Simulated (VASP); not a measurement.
Runs of VASP 6.6.1 on P. The structure is that of space group Pm-3m (No. 221), or close to it. The cells are those of the table. This isn't the form of P at room conditions, which is orthorhombic.

```tsv
task	cell	gap on the mesh (eV)	pressure (GPa)
single point	a = 2.331 Å, 1 atom	none	(a)
single point	a = 2.307 Å, 1 atom	none	18.8
relaxation of cell and atoms	relaxed to 25 GPa from a = 2.307 Å, 1 atom	none	25.0
single point	a = 2.391 Å, 1 atom	none	0.1
```

Alike in all rows: level PBEsol+D3(BJ); potentials or basis VASP PAW PBE potentials, release 64 (P); no spin polarisation; k mesh 18 × 18 × 18; cutoff (eV) 500; smearing gaussian 0.1 eV.

Question: Fill in the values left out.

Answer: (a) 12.6.

Caveats: the PAW data sets were made with another functional, which shifts forces and pressure a little; an odd number of electrons without spin polarisation forces a metal; a magnetic or distorted state may lie lower; the cell stands under pressure (at least some runs); the cell is relaxed towards a set pressure, so the run minimises the enthalpy, not the energy (at least some runs).

A gap of «none» marks levels without a gap at the run's occupations.

The PBEsol+D3(BJ) cell relaxation behind this took 56 s of wall time on one MPI rank of Intel Xeon 8481C. Launch command: `mpirun -np 1 vasp_std > vasp.out`. The host was shared, so the time is rough.
